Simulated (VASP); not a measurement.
A run of VASP 6.6.1:

The input INCAR:

```
PREC = Accurate
ENCUT = 500
EDIFF = 1E-7
ISMEAR = -1
SIGMA = 0.08
LREAL = False
LASPH = True
NELM = 120
ALGO = Normal
ISIF = 3
LWAVE = False
LCHARG = False
GGA = PS
IBRION = 2
NSW = 32
EDIFFG = -0.005
PSTRESS = 3200.0
GGA_COMPAT = False
NELMIN = 4
```

File KPOINTS:

```
Automatic mesh
0
Gamma
  27 27 27
```

The input POSCAR:

```
B
1.0
   -0.9674264391      0.9674264391      0.9674264391
    0.9674264391     -0.9674264391      0.9674264391
    0.9674264391      0.9674264391     -0.9674264391
B
1
Direct
    0.0000000000      0.0000000000      0.0000000000
```

Potentials or basis: VASP PAW PBE potentials, release 64 (B).

Launch:

```sh
$ cat potpaw_PBE.64/B/POTCAR > POTCAR
$ mpirun -np 1 vasp_std > vasp.out
```

Hardware: 1 thread of Intel Xeon 8481C (shared host).

Question: Estimate the wall time of this run.

Answer: Wall time 7.8 s on 1 thread of Intel Xeon 8481C (shared host), peak memory 0.11 GiB. Counts: scf iterations 17, k points 560, ion steps 3.
